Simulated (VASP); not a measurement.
Wanted: the native input for a VASP 6.6.1 run.

```
Task                   : single point
Functional             : PBE
Potentials or basis    : VASP PAW PBE potentials, release 64 (Ca_sv, Y_sv, Rh_pv, C, N)
Cutoff                 : 520 eV
k mesh                 : 4 × 4 × 4
Occupations            : gaussian, width 0.1 eV
Spin                   : collinear spin, ferromagnetic start
Starting moments       : [0.0, 0.0, 0.0, 1.0, 0.0, 0.0, 0.0, 0.0, 0.0, 0.0, 0.0, 0.0, 0.0, 0.0, 0.0, 0.0] μB
Dipole correction      : no
Further INCAR settings : LREAL = Auto; ALGO = Normal; EDIFF = 1e-07; NBANDS = 68
```

The structure of Ca2YRhC6N6 lies in POSCAR:

```
Ca2YRhC6N6
1.0
    0.0000000000      5.2835000000      5.2835000000
    5.2835000000      0.0000000000      5.2835000000
    5.2835000000      5.2835000000      0.0000000000
Ca Y Rh C N
2 1 1 6 6
Direct
    0.2500000000      0.2500000000      0.2500000000
    0.7500000000      0.7500000000      0.7500000000
    0.0000000000      0.0000000000      0.0000000000
    0.5000000000      0.5000000000      0.5000000000
    0.8007002900      0.1992997100      0.1992997100
    0.1992997100      0.8007002900      0.1992997100
    0.1992997100      0.1992997100      0.8007002900
    0.1992997100      0.8007002900      0.8007002900
    0.8007002900      0.1992997100      0.8007002900
    0.8007002900      0.8007002900      0.1992997100
    0.6899782300      0.3100217700      0.3100217700
    0.3100217700      0.6899782300      0.3100217700
    0.3100217700      0.3100217700      0.6899782300
    0.3100217700      0.6899782300      0.6899782300
    0.6899782300      0.3100217700      0.6899782300
    0.6899782300      0.6899782300      0.3100217700
```

One way to write it, as run:

INCAR

```
SYSTEM = Ca2YRhC6N6
  PREC = Accurate
  ENCUT = 520
  EDIFF = 1E-7
  ISMEAR = 0
  SIGMA = 0.1
  LREAL = Auto
  LASPH = .TRUE.
  NELM = 150
  ALGO = Normal
  ISIF = 2
  LWAVE = .FALSE.
  LCHARG = .TRUE.
  ISPIN = 2
  MAGMOM = 0 0 0 1 0 0 0 0 0 0 0 0 0 0 0 0
  LORBIT = 11
  LMAXMIX = 4
  GGA = PE
  LELF = .TRUE.
  LVHAR = .TRUE.
  NBANDS = 68
```

KPOINTS

```
Automatic mesh
0
G
  4 4 4
  0 0 0
```

Potentials or basis: VASP PAW PBE potentials, release 64 (Ca_sv, Y_sv, Rh_pv, C, N).

Run with:

```bash
$ cat potpaw_PBE.64/Ca_sv/POTCAR potpaw_PBE.64/Y_sv/POTCAR potpaw_PBE.64/Rh_pv/POTCAR potpaw_PBE.64/C/POTCAR potpaw_PBE.64/N/POTCAR > POTCAR
$ mpirun -np 1 vasp_std > vasp.out
```

Results of the run:

* Pressure: 13.2 GPa
* Largest force: 3.536 eV/Å
* Net moment: -2.92 μB per cell
* Site moments: Ca -0.13; Y -0.45; Rh -0.10; C +0.00; N -0.14 μB
* Valence electrons inside the program's atomic spheres: Ca 7.99; Y 11.73; Rh 13.75; C 2.62; N 3.92

Caveat: the cell stands under pressure; a moment this small can come from the mesh or the smearing; forces of over 1 eV/Å act on the atoms, so gaps and moduli don't describe the material at rest.

It took 17 min on 1 thread of Intel(R) Xeon(R) Platinum 8488C (Sapphire Rapids) (shared host), peak memory 0.7 GiB.
